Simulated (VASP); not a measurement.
# Mo (Im-3m) in VASP: further runs

Runs on Mo. Level: PBE. Tasks: single point, relaxation of cell and atoms.

All numbers are computed with VASP 6.6.1; they aren't measurements. Logs are shortened: lines on timing, memory, paths and dates and some standing lists are left out, and cuts for length are marked.

### 1 The cell of the first run

Symmetry: Im-3m, No. 229, cubic system. The conventional cell has a = 3.161 Å, b = 3.161 Å, c = 3.161 Å, α = 90.00°, β = 90.00°, γ = 90.00°. Mo (site symmetry m-3m) has 14 Mo at 2.74 to 3.16 Å within 3.6 Å.

### 2 Single point, PBE

INCAR reads:

```
SYSTEM = Mo
PREC = Accurate
ENCUT = 520
EDIFF = 1E-6
ISMEAR = 0
SIGMA = 0.3
LREAL = .FALSE.
LASPH = .TRUE.
NELM = 60
ALGO = Fast
ISIF = 2
LWAVE = .FALSE.
LCHARG = .FALSE.
GGA = PE
NBANDS = 13
```

KPOINTS reads:

```
Automatic mesh
0
G
  24 24 24
  0 0 0
```

POSCAR reads:

```
Mo
1.0
   -1.5805893388      1.5805893388      1.5805893388
    1.5805893388     -1.5805893388      1.5805893388
    1.5805893388      1.5805893388     -1.5805893388
Mo
1
Direct
    0.0000000000      0.0000000000      0.0000000000
```

Potentials or basis: VASP PAW PBE potentials, release 64 (Mo_sv).

On the command line:

```
cat potpaw_PBE.64/Mo_sv/POTCAR > POTCAR
mpirun -np 1 vasp_std > vasp.out
```

OUTCAR:

```text
SYSTEM = Mo
   PREC = Accurate
   ENCUT = 520
   EDIFF = 1E-6
   ISMEAR = 0
   LREAL = .FALSE.
   LASPH = .TRUE.
   NELM = 60
   ISIF = 2
   GGA = PE

 ion  position               nearest neighbor table
   1  0.000  0.000  0.000-

  LATTYP: Found a body centered cubic cell.
 ALAT       =     3.1611786776

  Lattice vectors:

 A1 = (  -1.5805893388,   1.5805893388,   1.5805893388)
 A2 = (   1.5805893388,  -1.5805893388,   1.5805893388)
 A3 = (   1.5805893388,   1.5805893388,  -1.5805893388)

Analysis of symmetry for initial positions (statically):
=====================================================================
 Subroutine PRICEL returns:
 Original cell was already a primitive cell.

 Routine SETGRP: Setting up the symmetry group for a
 body centered cubic supercell.

 Subroutine GETGRP returns: Found 48 space group operations
 (whereof 48 operations were pure point group operations)
 out of a pool of 48 trial point group operations.

The static configuration has the point symmetry O_h .

Analysis of symmetry for dynamics (positions and initial velocities):
=====================================================================
 Subroutine PRICEL returns:
 Original cell was already a primitive cell.

 Routine SETGRP: Setting up the symmetry group for a
 body centered cubic supercell.

 Subroutine GETGRP returns: Found 48 space group operations
 (whereof 48 operations were pure point group operations)
 out of a pool of 48 trial point group operations.

The dynamic configuration has the point symmetry O_h .

 Subroutine INISYM returns: Found 48 space group operations
 (whereof 48 operations are pure point group operations),
 and found     1 'primitive' translations

----------------------------------------------------------------------------------------

                                     Primitive cell

  volume of cell :      15.7949

  direct lattice vectors                    reciprocal lattice vectors
    -1.580589339  1.580589339  1.580589339     0.000000000  0.316337702  0.316337702
     1.580589339 -1.580589339  1.580589339     0.316337702  0.000000000  0.316337702
     1.580589339  1.580589339 -1.580589339     0.316337702  0.316337702  0.000000000

  length of vectors
     2.737661041  2.737661041  2.737661041     0.447369069  0.447369069  0.447369069

  position of ions in fractional coordinates (direct lattice)
     0.000000000  0.000000000  0.000000000

[... 82 lines left out ...]
   ISYM   =      2    0-nonsym 1-usesym 2-fastsym
   POTIM  = 0.5000    time-step for ionic-motion
   TEBEG  =    0.0;   TEEND  =   0.0 temperature during run
   PSTRESS=    0.0 pullay stress
   NELECT =      14.0000    total number of electrons
   NUPDOWN=      -1.0000    fix difference up-down
   EMIN   =  10.00;   EMAX   =-10.00  energy-range for DOS
   EFERMI =   0.00;   METHOD = LEGACY
   ISMEAR =     0;   SIGMA  =   0.30  broadening in eV -4-tet -1-fermi 0-gaus
   EFERMI_NEDOS =   21; number of points for ismear=-14 and -15
   IALGO  =     68    algorithm
   IMIX   =      4    mixing-type and parameters
     AMIX     =   0.40;   BMIX     =  1.00
     AMIX_MAG =   1.60;   BMIX_MAG =  1.00
  volume/ion in A,a.u.               =      15.79       106.59
  Fermi-wavevector in a.u.,A,eV,Ry     =   1.572577  2.971739 33.647167  2.472997
  Thomas-Fermi vector in A             =   2.673990
   LORBIT       =      0    0 simple, 1 ext, 2 COOP (PROOUT), +10 PAW based schemes
   GGA     = PE    functional components
   LHFCALC =     F    Hartree Fock is set to
   AEXX    =    0.0000 exact exchange contribution
   IVDW    =     0    specifies the selected vdW correction
   LEPSILON=     F    determine dielectric tensor
   LRPA    =     F    only Hartree local field effects (RPA)
 non-spin polarized calculation
 RMM-DIIS sequential band-by-band and
 Gauss-broadening in eV      SIGMA  =   0.30
  energy-cutoff  :      520.00
  volume of cell :       15.79
 maximum number of plane-waves:       438
   NGX = 11   NGY = 11   NGZ = 11

 number of electron      14.0000004 magnetization

 Free energy of the ion-electron system (eV)
  ---------------------------------------------------
  ext. energy  EPLUGINS =         0.00000000
  ---------------------------------------------------
  free energy    TOTEN  =       -10.94979474 eV

  energy without entropy =      -10.92069874  energy(sigma->0) =      -10.93524674

 E-fermi :  12.4319     XC(G=0): -13.3317

 val. band max:       12.4313012915   @ k =  -0.1667   0.2083   0.0833
 cond. band min:      12.4334708147   @ k =  -0.2917   0.3333   0.2500
 fundamental gap:      0.0021695232
 Fermi energy:        12.4319205778

 k-point     1 :       0.0000    0.0000    0.0000
  band No.  band energies     occupation
      1     -48.8511      2.00000
      2     -22.1410      2.00000
      3     -22.1410      2.00000
      4     -22.1410      2.00000
      5       5.2257      2.00000
      6      11.0835      2.00000
      7      11.0835      2.00000
      8      11.0835      2.00000
      9      14.0711      0.00000
     10      14.0711      0.00000
     11      27.2431      0.00000
     12      27.2431      0.00000
     13      27.2431      0.00000
[... 354 lines left out ...]
  band No.  band energies     occupation
      1     -48.5971      2.00000
      2     -23.4835      2.00000
      3     -22.5785      2.00000
      4     -22.1617      2.00000
      5       7.2254      2.00000
      6       9.0984      2.00000
      7      13.6037      0.00000
      8      14.0889      0.00000
      9      14.9223      0.00000
     10      17.1986      0.00000
     11      23.9198      0.00000
     12      24.4956      0.00000
     13      29.6021      0.00000

 [... further k-points ...]

------------------------ aborting loop because EDIFF is reached ----------------------------------------

  FORCE on cell =-STRESS in cart. coord.  units (eV):
  Direction    XX          YY          ZZ          XY          YZ          ZX
  --------------------------------------------------------------------------------------
  -------------------------------------------------------------------------------------
  Total        0.0540576      0.0540576      0.0540576     -0.0000000     -0.0000000      0.0000000
  in kB        5.4834057      5.4834057      5.4834057     -0.0000000     -0.0000000      0.0000000
  external PRESSURE =       5.4834057 kB  Pullay stress =       0.0000000 kB

 VOLUME and BASIS-vectors are now :
 -----------------------------------------------------------------------------
  energy-cutoff  :      520.00
  volume of cell :       15.79
      direct lattice vectors                 reciprocal lattice vectors
    -1.580589339  1.580589339  1.580589339     0.000000000  0.316337702  0.316337702
     1.580589339 -1.580589339  1.580589339     0.316337702  0.000000000  0.316337702
     1.580589339  1.580589339 -1.580589339     0.316337702  0.316337702  0.000000000

 POSITION                                       TOTAL-FORCE (eV/Angst)
 -----------------------------------------------------------------------------------
      0.00000      0.00000      0.00000        -0.000000     -0.000000      0.000000
 -----------------------------------------------------------------------------------
    total drift:                                0.000000     -0.000000      0.000000

  FREE ENERGIE OF THE ION-ELECTRON SYSTEM (eV)
  ---------------------------------------------------
  free  energy   TOTEN  =       -10.9497947359 eV

  energy  without entropy=      -10.9206987351  energy(sigma->0) =      -10.93524674
```

OSZICAR:

```text
N       E                     dE             d eps       ncg     rms          rms(c)
DAV:   1     0.926996438981E+02    0.92700E+02   -0.80875E+03 10868   0.111E+03
DAV:   2    -0.104364850170E+02   -0.10314E+03   -0.99252E+02 12298   0.311E+02
DAV:   3    -0.116132980663E+02   -0.11768E+01   -0.11735E+01 12003   0.331E+01
DAV:   4    -0.116159551353E+02   -0.26571E-02   -0.26570E-02 12013   0.192E+00
DAV:   5    -0.116159723230E+02   -0.17188E-04   -0.17190E-04 12123   0.137E-01    0.144E+01
RMM:   6    -0.110305105782E+02    0.58546E+00   -0.70023E-01 10778   0.782E+00    0.414E+00
RMM:   7    -0.109526328424E+02    0.77878E-01   -0.20224E-01 11014   0.414E+00    0.110E+00
RMM:   8    -0.109500120283E+02    0.26208E-02   -0.10418E-02 11818   0.112E+00    0.145E-01
RMM:   9    -0.109498051584E+02    0.20687E-03   -0.11225E-03 11957   0.351E-01    0.448E-02
RMM:  10    -0.109497959774E+02    0.91810E-05   -0.18793E-04 12289   0.149E-01    0.206E-02
RMM:  11    -0.109497950144E+02    0.96303E-06   -0.14548E-05 12024   0.481E-02    0.177E-03
RMM:  12    -0.109497947359E+02    0.27846E-06   -0.31718E-06  9138   0.202E-02
   1 F= -.10949795E+02 E0= -.10935247E+02  d E =-.290960E-01
```

Wall time 48 s (1 thread of Intel Xeon Platinum 8259CL at 2.50GHz (Skylake/Cascade Lake), shared host); peak memory 0.19 GiB.

What came out:

```yaml
Free_energy: -10.9498 eV
Pressure: 0.5 GPa
Band_gap_on_the_k_mesh: zero (bands 7 and 8 overlap by 5.27 eV)
```

Caveat: so wide a smearing shifts energies and pressures.

### 3 Single point, PBE

INCAR reads:

```
SYSTEM = Mo
ALGO = Fast
EDIFF = 1E-7
ENCUT = 520
GGA = PE
ISIF = 2
ISMEAR = 0
LASPH = .TRUE.
LCHARG = .FALSE.
LREAL = .FALSE.
LWAVE = .FALSE.
NBANDS = 13
NELM = 100
PREC = Accurate
SIGMA = 0.3
```

KPOINTS reads:

```
k-points
0
G
  32 32 32
  0 0 0
```

POSCAR reads:

```
Mo
1.0
   -1.5806074000      1.5806074000      1.5806074000
    1.5806074000     -1.5806074000      1.5806074000
    1.5806074000      1.5806074000     -1.5806074000
Mo
1
Direct
    0.0000000000      0.0000000000      0.0000000000
```

Potentials or basis: VASP PAW PBE potentials, release 64 (Mo_sv).

On the command line:

```
cat potpaw_PBE.64/Mo_sv/POTCAR > POTCAR
mpirun -np 1 vasp_std > vasp.out
```

OUTCAR:

```text
SYSTEM = Mo
   EDIFF = 1E-7
   ENCUT = 520
   GGA = PE
   ISIF = 2
   ISMEAR = 0
   LASPH = .TRUE.
   LREAL = .FALSE.
   NELM = 100
   PREC = Accurate

 ion  position               nearest neighbor table
   1  0.000  0.000  0.000-

  LATTYP: Found a body centered cubic cell.
 ALAT       =     3.1612148000

  Lattice vectors:

 A1 = (  -1.5806074000,   1.5806074000,   1.5806074000)
 A2 = (   1.5806074000,  -1.5806074000,   1.5806074000)
 A3 = (   1.5806074000,   1.5806074000,  -1.5806074000)

Analysis of symmetry for initial positions (statically):
=====================================================================
 Subroutine PRICEL returns:
 Original cell was already a primitive cell.

 Routine SETGRP: Setting up the symmetry group for a
 body centered cubic supercell.

 Subroutine GETGRP returns: Found 48 space group operations
 (whereof 48 operations were pure point group operations)
 out of a pool of 48 trial point group operations.

The static configuration has the point symmetry O_h .

Analysis of symmetry for dynamics (positions and initial velocities):
=====================================================================
 Subroutine PRICEL returns:
 Original cell was already a primitive cell.

 Routine SETGRP: Setting up the symmetry group for a
 body centered cubic supercell.

 Subroutine GETGRP returns: Found 48 space group operations
 (whereof 48 operations were pure point group operations)
 out of a pool of 48 trial point group operations.

The dynamic configuration has the point symmetry O_h .

 Subroutine INISYM returns: Found 48 space group operations
 (whereof 48 operations are pure point group operations),
 and found     1 'primitive' translations

----------------------------------------------------------------------------------------

                                     Primitive cell

  volume of cell :      15.7955
[... 113 lines left out ...]
   LHFCALC =     F    Hartree Fock is set to
   AEXX    =    0.0000 exact exchange contribution
   IVDW    =     0    specifies the selected vdW correction
   LEPSILON=     F    determine dielectric tensor
   LRPA    =     F    only Hartree local field effects (RPA)
 non-spin polarized calculation
 RMM-DIIS sequential band-by-band and
 Gauss-broadening in eV      SIGMA  =   0.30
  energy-cutoff  :      520.00
  volume of cell :       15.80
 maximum number of plane-waves:       438
   NGX = 11   NGY = 11   NGZ = 11

 number of electron      14.0000004 magnetization

 Free energy of the ion-electron system (eV)
  ---------------------------------------------------
  ext. energy  EPLUGINS =         0.00000000
  ---------------------------------------------------
  free energy    TOTEN  =       -10.94953737 eV

  energy without entropy =      -10.91995601  energy(sigma->0) =      -10.93474669

 E-fermi :  12.4252     XC(G=0): -13.3315

 val. band max:       12.4186177477   @ k =  -0.2188   0.2500   0.0938
 cond. band min:      12.4273019200   @ k =  -0.4375  -0.4687   0.2812
 fundamental gap:      0.0086841723
 Fermi energy:        12.4251854446

 k-point     1 :       0.0000    0.0000    0.0000
  band No.  band energies     occupation
      1     -48.8512      2.00000
      2     -22.1413      2.00000
      3     -22.1413      2.00000
      4     -22.1413      2.00000
      5       5.2252      2.00000
      6      11.0833      2.00000
      7      11.0833      2.00000
      8      11.0833      2.00000
      9      14.0707      0.00000
     10      14.0707      0.00000
     11      27.2424      0.00000
     12      27.2424      0.00000
     13      27.2424      0.00000
[... 354 lines left out ...]
  band No.  band energies     occupation
      1     -48.7368      2.00000
      2     -22.7796      2.00000
      3     -22.3399      2.00000
      4     -22.1513      2.00000
      5       7.0841      2.00000
      6      10.0678      2.00000
      7      10.7930      2.00000
      8      13.2475      0.00011
      9      13.4790      0.00000
     10      14.2361      0.00000
     11      27.4299      0.00000
     12      28.7005      0.00000
     13      30.8147      0.00000

 [... further k-points ...]

------------------------ aborting loop because EDIFF is reached ----------------------------------------

  FORCE on cell =-STRESS in cart. coord.  units (eV):
  Direction    XX          YY          ZZ          XY          YZ          ZX
  --------------------------------------------------------------------------------------
  -------------------------------------------------------------------------------------
  Total        0.0498896      0.0498896      0.0498896      0.0000000      0.0000000      0.0000000
  in kB        5.0604397      5.0604397      5.0604397      0.0000000      0.0000000      0.0000000
  external PRESSURE =       5.0604397 kB  Pullay stress =       0.0000000 kB

 VOLUME and BASIS-vectors are now :
 -----------------------------------------------------------------------------
  energy-cutoff  :      520.00
  volume of cell :       15.80
      direct lattice vectors                 reciprocal lattice vectors
    -1.580607400  1.580607400  1.580607400     0.000000000  0.316334088  0.316334088
     1.580607400 -1.580607400  1.580607400     0.316334088  0.000000000  0.316334088
     1.580607400  1.580607400 -1.580607400     0.316334088  0.316334088  0.000000000

 POSITION                                       TOTAL-FORCE (eV/Angst)
 -----------------------------------------------------------------------------------
      0.00000      0.00000      0.00000         0.000000     -0.000000      0.000000
 -----------------------------------------------------------------------------------
    total drift:                                0.000000     -0.000000      0.000000

  FREE ENERGIE OF THE ION-ELECTRON SYSTEM (eV)
  ---------------------------------------------------
  free  energy   TOTEN  =       -10.9495373679 eV

  energy  without entropy=      -10.9199560129  energy(sigma->0) =      -10.93474669
```

OSZICAR:

```text
N       E                     dE             d eps       ncg     rms          rms(c)
DAV:   1     0.926380255885E+02    0.92638E+02   -0.80216E+03 23497   0.110E+03
DAV:   2    -0.104347414364E+02   -0.10307E+03   -0.99262E+02 26857   0.311E+02
DAV:   3    -0.116126623262E+02   -0.11779E+01   -0.11745E+01 26102   0.331E+01
DAV:   4    -0.116153719454E+02   -0.27096E-02   -0.27095E-02 26337   0.193E+00
DAV:   5    -0.116153895332E+02   -0.17588E-04   -0.17586E-04 26307   0.138E-01    0.144E+01
RMM:   6    -0.110302430831E+02    0.58515E+00   -0.69986E-01 23401   0.782E+00    0.414E+00
RMM:   7    -0.109523739136E+02    0.77869E-01   -0.20209E-01 23933   0.413E+00    0.110E+00
RMM:   8    -0.109497499336E+02    0.26240E-02   -0.10382E-02 25720   0.112E+00    0.143E-01
RMM:   9    -0.109495474867E+02    0.20245E-03   -0.11192E-03 26045   0.351E-01    0.451E-02
RMM:  10    -0.109495384641E+02    0.90226E-05   -0.18601E-04 26767   0.148E-01    0.199E-02
RMM:  11    -0.109495374975E+02    0.96660E-06   -0.14435E-05 26531   0.478E-02    0.176E-03
RMM:  12    -0.109495372319E+02    0.26563E-06   -0.31674E-06 26631   0.201E-02    0.138E-03
RMM:  13    -0.109495375098E+02   -0.27788E-06   -0.48399E-07 22487   0.901E-03    0.855E-04
RMM:  14    -0.109495373651E+02    0.14464E-06   -0.15058E-07 16571   0.437E-03    0.256E-04
RMM:  15    -0.109495373679E+02   -0.28213E-08   -0.16380E-08 11034   0.158E-03
   1 F= -.10949537E+02 E0= -.10934747E+02  d E =-.295814E-01
```

It took 2.1 min on 1 thread of Intel Xeon Platinum 8259CL at 2.50GHz (Skylake/Cascade Lake), shared host; peak memory 0.27 GiB.

Results:

- Free energy: -10.9495 eV
- Pressure: 0.5 GPa
- Band gap on the k mesh: zero (bands 7 and 8 overlap by 5.27 eV)

Levels at points of the mesh, in eV from the Fermi level:
| k point | band 5 | band 6 | band 7 | band 8 | band 9 | band 10 |
| --- | --- | --- | --- | --- | --- | --- |
| (0.00, 0.00, 0.00) | -7.20 | -1.34 | -1.34 | -1.34 | 1.65 | 1.65 |
| (0.50, 0.00, 0.00) | -5.26 | -3.35 | 1.59 | 1.67 | 2.29 | 4.67 |
| (0.50, 0.50, 0.50) | -5.36 | -5.36 | 3.92 | 3.92 | 3.92 | 8.98 |

Caveat: so wide a smearing shifts energies and pressures.

(Part 1 of 2 ends here.)
